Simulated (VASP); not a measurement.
# Y (Fd-3m) in VASP: notebook, part 2 of 2

VASP 6.6.1.

## Step 3: Single point, PBE (37.49 Å³/atom)

This run uses another cell than the first one, of 37.49 Å³/atom.

INCAR

```
SYSTEM = Y
  PREC = Accurate
  ENCUT = 520
  EDIFF = 1E-6
  ISMEAR = -1
  SIGMA = 0.1
  LREAL = .False.
  LASPH = .True.
  NELM = 100
  ALGO = Normal
  ISIF = 2
  LWAVE = .False.
  LCHARG = .False.
  GGA = PE
  NBANDS = 18
```

KPOINTS

```
regular mesh
0
Gamma
  11 11 11
  0 0 0
```

POSCAR

```
Y
1.0
    0.0000000000      3.3469928178      3.3469928178
    3.3469928178      0.0000000000      3.3469928178
    3.3469928178      3.3469928178      0.0000000000
Y
2
Direct
   -0.1250000000     -0.1250000000     -0.1250000000
    0.1250000000      0.1250000000      0.1250000000
```

Potentials or basis: VASP PAW PBE potentials, release 64 (Y_sv).

Command:

```sh
> cat potpaw_PBE.64/Y_sv/POTCAR > POTCAR
> mpirun -np 1 vasp_std > vasp.out
```

OUTCAR:

```text
SYSTEM = Y
   PREC = Accurate
   ENCUT = 520
   EDIFF = 1E-6
   ISMEAR = -1
   LREAL = .False.
   LASPH = .True.
   NELM = 100
   ISIF = 2
   GGA = PE

 ion  position               nearest neighbor table
   1  0.875  0.875  0.875-   2 2.90   2 2.90   2 2.90   2 2.90
   2  0.125  0.125  0.125-   1 2.90   1 2.90   1 2.90   1 2.90

  LATTYP: Found a face centered cubic cell.
 ALAT       =     6.6939856356

  Lattice vectors:

 A1 = (   0.0000000000,   3.3469928178,   3.3469928178)
 A2 = (   3.3469928178,   0.0000000000,   3.3469928178)
 A3 = (   3.3469928178,   3.3469928178,   0.0000000000)

Analysis of symmetry for initial positions (statically):
=====================================================================
 Subroutine PRICEL returns:
 Original cell was already a primitive cell.

 Routine SETGRP: Setting up the symmetry group for a
 face centered cubic supercell.

 Subroutine GETGRP returns: Found 48 space group operations
 (whereof 12 operations were pure point group operations)
 out of a pool of 48 trial point group operations.

The static configuration has the point symmetry D_3d.
 The point group associated with its full space group is O_h .

[... 159 lines left out ...]

 E-fermi :   1.9576     XC(G=0):  -8.7227

 val. band max:        1.9518964972   @ k =  -0.2727   0.2727   0.0909
 cond. band min:       1.9589102996   @ k =   0.2727   0.1818   0.0909
 fundamental gap:      0.0070138024
 Fermi energy:         1.9575691108

 k-point     1 :       0.0000    0.0000    0.0000
  band No.  band energies     occupation
      1     -41.2069      2.00000
      2     -40.7387      2.00000
      3     -21.4844      2.00000
      4     -21.4844      2.00000
      5     -21.4844      2.00000
      6     -20.6168      2.00000
[... 481 lines left out ...]
      5     -21.4260      2.00000
      6     -20.6798      2.00000
[... 10 lines left out ...]
     17       4.4762      0.00000
     18       6.6687      0.00000

 [... further k-points ...]

------------------------ aborting loop because EDIFF is reached ----------------------------------------

  FORCE on cell =-STRESS in cart. coord.  units (eV):
  Direction    XX          YY          ZZ          XY          YZ          ZX
  --------------------------------------------------------------------------------------
  -------------------------------------------------------------------------------------
  Total        1.1214112      1.1214112      1.1214112      0.0000000     -0.0000000      0.0000000
  in kB       23.9596875     23.9596875     23.9596875      0.0000000     -0.0000000      0.0000000
  external PRESSURE =      23.9596875 kB  Pullay stress =       0.0000000 kB

 VOLUME and BASIS-vectors are now :
 -----------------------------------------------------------------------------
  energy-cutoff  :      520.00
  volume of cell :       74.99
      direct lattice vectors                 reciprocal lattice vectors
     0.000000000  3.346992818  3.346992818    -0.149387832  0.149387832  0.149387832
     3.346992818  0.000000000  3.346992818     0.149387832 -0.149387832  0.149387832
     3.346992818  3.346992818  0.000000000     0.149387832  0.149387832 -0.149387832

 POSITION                                       TOTAL-FORCE (eV/Angst)
 -----------------------------------------------------------------------------------
      5.85724      5.85724      5.85724         0.000000     -0.000000     -0.000000
      0.83675      0.83675      0.83675        -0.000000      0.000000      0.000000
 -----------------------------------------------------------------------------------
    total drift:                                0.000000      0.000000      0.000000

  FREE ENERGIE OF THE ION-ELECTRON SYSTEM (eV)
  ---------------------------------------------------
  free  energy   TOTEN  =        -8.8840931028 eV

  energy  without entropy=       -8.7574805539  energy(sigma->0) =       -8.82078683
```

OSZICAR:

```text
N       E                     dE             d eps       ncg     rms          rms(c)
DAV:   1     0.936025220547E+02    0.93603E+02   -0.11176E+04  2016   0.113E+03
DAV:   2    -0.162923442461E+01   -0.95232E+02   -0.93592E+02  2588   0.262E+02
DAV:   3    -0.889619417793E+01   -0.72670E+01   -0.70525E+01  3702   0.418E+01
DAV:   4    -0.912965428116E+01   -0.23346E+00   -0.23070E+00  2490   0.739E+00
DAV:   5    -0.913603717871E+01   -0.63829E-02   -0.63760E-02  2718   0.101E+00    0.182E+01
DAV:   6    -0.887548012196E+01    0.26056E+00   -0.58363E-01  2150   0.341E+00    0.106E+01
DAV:   7    -0.888689168608E+01   -0.11412E-01   -0.62457E-01  3166   0.324E+00    0.162E+00
DAV:   8    -0.888431588613E+01    0.25758E-02   -0.89386E-02  2394   0.161E+00    0.506E-01
DAV:   9    -0.888422158717E+01    0.94299E-04   -0.48517E-03  2440   0.416E-01    0.178E-01
DAV:  10    -0.888409103286E+01    0.13055E-03   -0.75582E-04  2766   0.186E-01    0.275E-02
DAV:  11    -0.888409869622E+01   -0.76634E-05   -0.14074E-04  2954   0.655E-02    0.276E-02
DAV:  12    -0.888409344920E+01    0.52470E-05   -0.20700E-05  2166   0.332E-02    0.387E-03
DAV:  13    -0.888409310279E+01    0.34642E-06   -0.10039E-06  1480   0.662E-03
   1 F= -.88840931E+01 E0= -.88207868E+01  d E =-.126613E+00
```

Wall time 64 s (1 thread of Intel Xeon 8481C, shared host); peak memory 0.25 GiB.

What came out:

```
Free energy            : -8.8841 eV
Pressure               : 2.4 GPa
Band gap on the k mesh : zero (bands 11 and 12 overlap by 0.83 eV)
```

Levels at points of the mesh, in eV from the Fermi level:
| k point | band 7 | band 8 | band 9 | band 10 | band 11 | band 12 | band 13 | band 14 | band 15 | band 16 |
| --- | --- | --- | --- | --- | --- | --- | --- | --- | --- | --- |
| (0.00, 0.00, 0.00) | -22.57 | -22.57 | -3.75 | -0.17 | -0.17 | 0.61 | 0.61 | 0.61 | 2.35 | 2.35 |

## Step 4: Single point, PBE (30.35 Å³/atom)

This run uses another cell than the first one, of 30.35 Å³/atom.

INCAR

```
PREC     = Accurate       # precision mode
ENCUT    = 520            # plane-wave cutoff, eV
EDIFF    = 1E-7           # SCF threshold, eV
ISMEAR   = -1             # smearing method
SIGMA    = 0.1            # smearing width, eV
LREAL    = F              # projectors in reciprocal space
LASPH    = T              # aspherical terms in the spheres
NELM     = 60             # most SCF steps
ALGO     = Normal         # electronic algorithm
ISIF     = 2              # what is computed and relaxed
LWAVE    = F              # write WAVECAR
LCHARG   = F              # write CHGCAR
GGA      = PE             # functional
NBANDS   = 18             # bands
```

KPOINTS

```
regular mesh
0
Gamma
  11 11 11
```

POSCAR

```
Y
1.0
    0.0000000000      3.1193539461      3.1193539461
    3.1193539461      0.0000000000      3.1193539461
    3.1193539461      3.1193539461      0.0000000000
Y
2
Direct
   -0.1250000000     -0.1250000000     -0.1250000000
    0.1250000000      0.1250000000      0.1250000000
```

Command:

```sh
> cat potpaw_PBE.64/Y_sv/POTCAR > POTCAR
> mpirun -np 1 vasp_std > vasp.out
```

Wall time 50 s (1 thread of Intel Xeon 8481C, shared host); peak memory 0.24 GiB.

The run converged. Its results:

| Item | Value |
| --- | --- |
| Free energy | -8.5331 eV |
| Pressure | 5.9 GPa |
| Band gap on the k mesh | zero (bands 11 and 12 overlap by 1.11 eV) |

Levels at points of the mesh, in eV from the Fermi level:
| k point | band 9 | band 10 | band 11 | band 12 | band 13 | band 14 |
| --- | --- | --- | --- | --- | --- | --- |
| (0.00, 0.00, 0.00) | -3.96 | -0.55 | -0.55 | 0.75 | 0.75 | 0.75 |

Caveat: the cell stands under pressure.

## Step 5: Overview

| cell | gap on the mesh (eV) | pressure (GPa) |
| --- | --- | --- |
| a = 3.844 Å, angles 60.0°, 2 atoms | none | 42.0 |
| a = 4.733 Å, angles 60.0°, 2 atoms | none | 2.4 |
| a = 4.411 Å, angles 60.0°, 2 atoms | none | 5.9 |

Alike in all rows: task single point; level PBE; potentials or basis VASP PAW PBE potentials, release 64 (Y_sv); no spin polarisation; k mesh 11 × 11 × 11; cutoff (eV) 520; smearing fermi-dirac 0.1 eV.

Caveats: the cell stands under pressure (at least some runs).

Total energies depend on the potentials used, so only differences within one code and one set of settings carry meaning.

The gap in the log of VASP goes by the Fermi energy; the results here count the filled bands.